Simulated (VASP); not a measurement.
# HfB2 (P6/mmm) in VASP: elastic constants with PBEsol

Aim: the elastic constants of HfB2 with PBEsol.

Everything below comes from runs of VASP 6.6.1. Logs are shortened: lines on timing, memory, paths and dates and some standing lists are left out, and cuts for length are marked.

## 1. The cell of the first run

Symmetry: P6/mmm, No. 191, hexagonal system. Conventional cell: a = 3.103 Å, b = 3.103 Å, c = 3.412 Å, α = 90.00°, β = 90.00°, γ = 120.00°. Within 3.5 Å of Hf (site symmetry 6/mmm) lie 12 B at 2.47 Å and 8 Hf at 3.10 to 3.41 Å. B (site symmetry -6m2) has 3 B at 1.79 Å and 6 Hf at 2.47 Å within 2.5 Å.

## 2. Elastic constants, PBEsol

INCAR reads:

```
SYSTEM = HfB2
PREC     = Accurate       ! precision mode
ENCUT    = 600            ! plane-wave cutoff, eV
EDIFF    = 1E-8           ! SCF threshold, eV
ISMEAR   = -1             ! smearing method
SIGMA    = 0.08           ! smearing width, eV
LREAL    = .FALSE.        ! projectors in reciprocal space
LASPH    = .TRUE.         ! aspherical terms in the spheres
NELM     = 100            ! most SCF steps
ALGO     = Normal         ! electronic algorithm
ISIF     = 3              ! what is computed and relaxed
LWAVE    = .FALSE.        ! write WAVECAR
LCHARG   = .FALSE.        ! write CHGCAR
GGA      = PS             ! functional
IBRION   = 6              ! ionic algorithm
NFREE    = 2            
POTIM    = 0.015          ! step
NSW      = 1              ! ionic steps
```

KPOINTS reads:

```
Automatic mesh
0
G
  16 16 12
  0 0 0
```

POSCAR reads:

```
HfB2
1.0
    3.1033204232      0.0000000000      0.0000000000
   -1.5516602116      2.6875543226      0.0000000000
    0.0000000000      0.0000000000      3.4123721805
Hf B
1 2
Direct
    0.0000000000      0.0000000000      0.0000000000
    0.3333333333      0.6666666667      0.5000000000
    0.6666666667      0.3333333333      0.5000000000
```

Potentials or basis: VASP PAW PBE potentials, release 64 (Hf_pv, B).

Run with:

```sh
$ cat potpaw_PBE.64/Hf_pv/POTCAR potpaw_PBE.64/B/POTCAR > POTCAR
$ mpirun -np 1 vasp_std > vasp.out
```

OUTCAR:

```text
SYSTEM = HfB2
   PREC = Accurate
   ENCUT = 600
   EDIFF = 1E-8
   ISMEAR = -1
   LREAL = .FALSE.
   LASPH = .TRUE.
   NELM = 100
   ISIF = 3
   GGA = PS
   IBRION = 6
   NFREE = 2
   POTIM = 0.015
   NSW = 1

 ion  position               nearest neighbor table
   1  0.000  0.000  0.000-   2 2.47   3 2.47   2 2.47   3 2.47   3 2.47   3 2.47   2 2.47   2 2.47
                             3 2.47   3 2.47   2 2.47   2 2.47
   2  0.333  0.667  0.500-   3 1.79   3 1.79   3 1.79   1 2.47   1 2.47   1 2.47   1 2.47   1 2.47
                             1 2.47
   3  0.667  0.333  0.500-   2 1.79   2 1.79   2 1.79   1 2.47   1 2.47   1 2.47   1 2.47   1 2.47
                             1 2.47

  LATTYP: Found a hexagonal cell.
 ALAT       =     3.1033204232
 C/A-ratio  =     1.0995874467

  Lattice vectors:

 A1 = (   3.1033204232,   0.0000000000,   0.0000000000)
 A2 = (  -1.5516602116,   2.6875543226,   0.0000000000)
 A3 = (   0.0000000000,   0.0000000000,   3.4123721805)

Analysis of symmetry for initial positions (statically):
=====================================================================
 Subroutine PRICEL returns:
 Original cell was already a primitive cell.

 Routine SETGRP: Setting up the symmetry group for a
 hexagonal supercell.

 Subroutine GETGRP returns: Found 24 space group operations
 (whereof 24 operations were pure point group operations)
 out of a pool of 24 trial point group operations.

The static configuration has the point symmetry D_6h.

Analysis of symmetry for dynamics (positions and initial velocities):
=====================================================================
 Subroutine PRICEL returns:
 Original cell was already a primitive cell.

 Routine SETGRP: Setting up the symmetry group for a
 hexagonal supercell.

 Subroutine GETGRP returns: Found 24 space group operations
 (whereof 24 operations were pure point group operations)
 out of a pool of 24 trial point group operations.

The dynamic configuration has the point symmetry D_6h.

 Subroutine INISYM returns: Found 24 space group operations
 (whereof 24 operations are pure point group operations),
 and found     1 'primitive' translations

----------------------------------------------------------------------------------------

                                     Primitive cell

  volume of cell :      28.4604

  direct lattice vectors                    reciprocal lattice vectors
     3.103320423  0.000000000  0.000000000     0.322235497  0.186042751  0.000000000
    -1.551660212  2.687554323  0.000000000     0.000000000  0.372085502  0.000000000
     0.000000000  0.000000000  3.412372180     0.000000000  0.000000000  0.293051270

  length of vectors
     3.103320423  3.103320423  3.412372180     0.372085502  0.372085502  0.293051270

  position of ions in fractional coordinates (direct lattice)
     0.000000000  0.000000000  0.000000000
     0.333333333  0.666666667  0.500000000
     0.666666667  0.333333333  0.500000000

  ion indices of the primitive-cell ions
   primitive index   ion index
                 1           1
                 2           2
                 3           3

----------------------------------------------------------------------------------------

 KPOINTS: Automatic mesh

Automatic generation of k-mesh.
 Grid dimensions read from file:
 generate k-points for:   16   16   12

 Generating k-lattice:
[... 118 lines left out ...]
  -------------------------------------------------------------------------------------
  Total        1.2217363      1.2217363      1.2997611      0.0000000      0.0000000      0.0000000
  in kB       68.7777252     68.7777252     73.1701343      0.0000000      0.0000000      0.0000000
  external PRESSURE =      70.2418616 kB  Pullay stress =       0.0000000 kB
[... 92 lines left out ...]
  FREE ENERGIE OF THE ION-ELECTRON SYSTEM (eV)
  ---------------------------------------------------
  free  energy   TOTEN  =       -27.8223499912 eV

  energy  without entropy=      -27.8173227474  energy(sigma->0) =      -27.81983637

[... ionic steps 4 to 18 ...]

--------------------------------------- Ionic step       19  -------------------------------------------

 number of electron      16.0000002 magnetization

------------------------ aborting loop because EDIFF is reached ----------------------------------------
[... 69 lines left out ...]
--------------------------------------- Ionic step       21  -------------------------------------------

 number of electron      16.0000002 magnetization

 Free energy of the ion-electron system (eV)
  ---------------------------------------------------
  ext. energy  EPLUGINS =         0.00000000
  ---------------------------------------------------
  free energy    TOTEN  =       -27.85333356 eV

  energy without entropy =      -27.84816608  energy(sigma->0) =      -27.85074982

 E-fermi :   7.9222     XC(G=0): -12.8854

 val. band max:        7.9127167586   @ k =   0.0625   0.0625   0.5000
 cond. band min:       7.9320629991   @ k =   0.1875   0.1875   0.0833
 fundamental gap:      0.0193462405
 Fermi energy:         7.9221548386

 k-point     1 :       0.0000    0.0000    0.0000
  band No.  band energies     occupation
      1     -22.5327      2.00000
      2     -21.9821      2.00000
      3     -21.9821      2.00000
      4      -6.0700      2.00000
      5       4.7720      2.00000
      6       4.8551      2.00000
      7       4.8551      2.00000
      8       5.2379      2.00000
      9      12.0991      0.00000
     10      12.0991      0.00000
     11      12.8672      0.00000
     12      12.8672      0.00000
[... 331 lines left out ...]
 k-point    24 :       0.2500    0.1875    0.0000
  band No.  band energies     occupation
      1     -22.6654      2.00000
      2     -22.3949      2.00000
      3     -22.2703      2.00000
      4      -3.2565      2.00000
      5       0.9385      2.00000
      6       2.4968      2.00000
      7       4.1037      2.00000
      8       7.3811      1.99769
      9       8.0612      0.29910
     10       9.3414      0.00000
     11      14.2252      0.00000
     12      14.9852      0.00000

 [... further k-points ...]

------------------------ aborting loop because EDIFF is reached ----------------------------------------

  FORCE on cell =-STRESS in cart. coord.  units (eV):
  Direction    XX          YY          ZZ          XY          YZ          ZX
  --------------------------------------------------------------------------------------
  -------------------------------------------------------------------------------------
  Total        1.2247222      1.2247222      1.3017198      0.0000000      0.0000000      0.0000000
  in kB       68.9458124     68.9458124     73.2803998      0.0000000      0.0000000      0.0000000
  external PRESSURE =      70.3906749 kB  Pullay stress =       0.0000000 kB
[... 18 lines left out ...]
  FREE ENERGIE OF THE ION-ELECTRON SYSTEM (eV)
  ---------------------------------------------------
  free  energy   TOTEN  =       -27.8533335636 eV

  energy  without entropy=      -27.8481660763  energy(sigma->0) =      -27.85074982

 INTERNAL STRAIN TENSORS FROM STRAINED CELLS
 ============================================

 INTERNAL STRAIN TENSOR FOR ION    1 for displacements in x,y,z  (eV/Angst):
          X           Y           Z          XY          YZ          ZX
  --------------------------------------------------------------------------------
  x     0.00000    -0.00000     0.00000     0.00000     0.00000     0.00000
  y     0.00000    -0.00000     0.00000     0.00000     0.00000     0.00000
  z     0.00000     0.00000    -0.00000     0.00000     0.00000     0.00000

 INTERNAL STRAIN TENSORS FROM DISPLACED ATOMS
 ============================================

 INTERNAL STRAIN TENSOR FOR ION    1 for displacements in x,y,z  (eV/Angst):
          X           Y           Z          XY          YZ          ZX
  --------------------------------------------------------------------------------
  x     0.00000     0.00000     0.00000     0.00000     0.00000     0.00000
  y     0.00000     0.00000     0.00000     0.00000     0.00000     0.00000
  z     0.00000     0.00000     0.00000     0.00000     0.00000     0.00000

 INTERNAL STRAIN TENSOR FOR ION    3 for displacements in x,y,z  (eV/Angst):
          X           Y           Z          XY          YZ          ZX
  --------------------------------------------------------------------------------
  x    -0.00000     0.00000     0.00000    -0.33039     0.00000     0.00000
  y    -0.33039     0.33039     0.00000    -0.00000     0.00000     0.00000
  z     0.00000     0.00000     0.00000    -0.00000    -0.00000     0.00000

 Eigenvectors and eigenvalues of the dynamical matrix
 ----------------------------------------------------

   1 f  =   25.511461 THz   160.293237 2PiTHz  850.970740 cm-1   105.506877 meV
             X         Y         Z           dx          dy          dz
      0.000000  0.000000  0.000000    -0.000000    0.000000    0.000000
     -0.000000  1.791703  1.706186    -0.000009   -0.707107    0.000000
      1.551660  0.895851  1.706186     0.000009    0.707107    0.000000
[... 43 lines left out ...]
   9 f/i=    0.001481 THz     0.009305 2PiTHz    0.049399 cm-1     0.006125 meV
             X         Y         Z           dx          dy          dz
      0.000000  0.000000  0.000000     0.000000    0.000000   -0.944399
     -0.000000  1.791703  1.706186     0.000000    0.000000   -0.232498
      1.551660  0.895851  1.706186     0.000000    0.000000   -0.232498

--------------------------------------------------------------------------------------------------------

 ELASTIC MODULI CONTR FROM IONIC RELAXATION (kBar)
 Direction    XX          YY          ZZ          XY          YZ          ZX
 --------------------------------------------------------------------------------
 XX          -0.4269      0.4269      0.0000     -0.0000     -0.0000      0.0000
 YY           0.4269     -0.4269      0.0000      0.0000      0.0000      0.0000
 ZZ           0.0000      0.0000      0.0000      0.0000      0.0000      0.0000
 XY          -0.0000      0.0000      0.0000     -0.4269     -0.0000      0.0000
 YZ          -0.0000      0.0000      0.0000     -0.0000     -0.0000      0.0000
 ZX           0.0000      0.0000      0.0000      0.0000      0.0000      0.0000
 --------------------------------------------------------------------------------

 TOTAL ELASTIC MODULI (kBar)
 Direction    XX          YY          ZZ          XY          YZ          ZX
 --------------------------------------------------------------------------------
 XX        6670.3088    691.1206   1493.2774     -0.0000      0.0000      0.0000
 YY         691.1206   6670.3088   1493.2774      0.0000      0.0000      0.0000
 ZZ        1493.2774   1493.2774   5098.9611      0.0000      0.0000      0.0000
 XY          -0.0000      0.0000      0.0000   2989.5941     -0.0000     -0.0000
 YZ           0.0000      0.0000      0.0000     -0.0000   3017.5428      0.0000
 ZX           0.0000      0.0000      0.0000      0.0000      0.0000   3017.5429
 --------------------------------------------------------------------------------
```

It took 56 min on 1 thread of Oxide Virtual Turin-like, shared host; peak memory 0.75 GiB.

What came out:

```yaml
Voigt_bulk_modulus: 294 GPa
Highest_phonon_frequency_at_Γ: 851 cm⁻¹
```

Phonon frequencies in cm⁻¹ (negative: imaginary):
| q point | frequencies |
| --- | --- |
| (0.000, 0.000, 0.000) | 0 0 0 469 469 501 567 851 851 |

Elastic tensor in Voigt notation (GPa, in the Cartesian axes of the cell as first typed):
```
674  76 156   0   0   0
 76 674 156   0   0   0
156 156 517   0   0   0
  0   0   0 302   0   0
  0   0   0   0 302   0
  0   0   0   0   0 299
```

Clamped-ion elastic tensor (GPa):
```
674  76 156   0   0   0
 76 674 156   0   0   0
156 156 517   0   0   0
  0   0   0 302   0   0
  0   0   0   0 302   0
  0   0   0   0   0 299
```

On the elastic constants: the cell is under a pressure of 7.0 GPa, the mean of the first three numbers on OUTCAR's first "in kB" line. By convention, VASP's IBRION = 6 tables give the curvature of the energy in logarithmic strain, while the moduli and stability follow from the slopes of stress against strain. In a stressed cell the two differ by the pressure in the nine constants of the upper-left block (C11, C12, …, C33). So 7.0 GPa was added to those nine, and the others, such as C44, are unchanged. That makes C11 674 GPa in place of 667, and the Voigt bulk modulus 294 GPa in place of 287. The table in the OUTCAR excerpt is as VASP printed it.

Caveat: the cell is under stress, which shifts elastic constants; the PAW data sets were made with another functional, which shifts forces and pressure a little; spin-orbit coupling is left out, which moves the levels of the heavy elements.
